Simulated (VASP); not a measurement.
ZnO: single point with PBE+D3(BJ)

ZnO, a slab with vacuum:

```
CELL_PARAMETERS angstrom
3.14900 0.00000 0.00000
-1.57450 2.72711 0.00000
0.00000 0.00000 28.00000
ATOMIC_POSITIONS crystal
Zn 0.33333 0.66667 0.50000
O 0.66667 0.33333 0.50000
```

```json
{
  "Program": "VASP 6.6.1",
  "Task": "single point",
  "Functional": "PBE",
  "Dispersion": "D3(BJ)",
  "Potentials or basis": "VASP PAW PBE potentials, release 64 (Zn, O)",
  "Cutoff": "520 eV",
  "k mesh": "9 × 9 × 1",
  "Occupations": "gaussian, width 0.02 eV",
  "Spin": "no spin polarisation"
}
```

- Band gap on the k mesh: 1.63 eV
- Dispersion energy per atom: -0.088 eV

Levels at points of the mesh, in eV from the valence-band top:
```
           k point  band 7  band 8  band 9  band 10  band 11  band 12
(0.00, 0.00, 0.00)   -3.41    0.00    0.00     1.63     4.00     4.63
```

It took 61 s on 1 thread of Intel Xeon 8481C, on a shared host, peak memory 0.36 GiB.
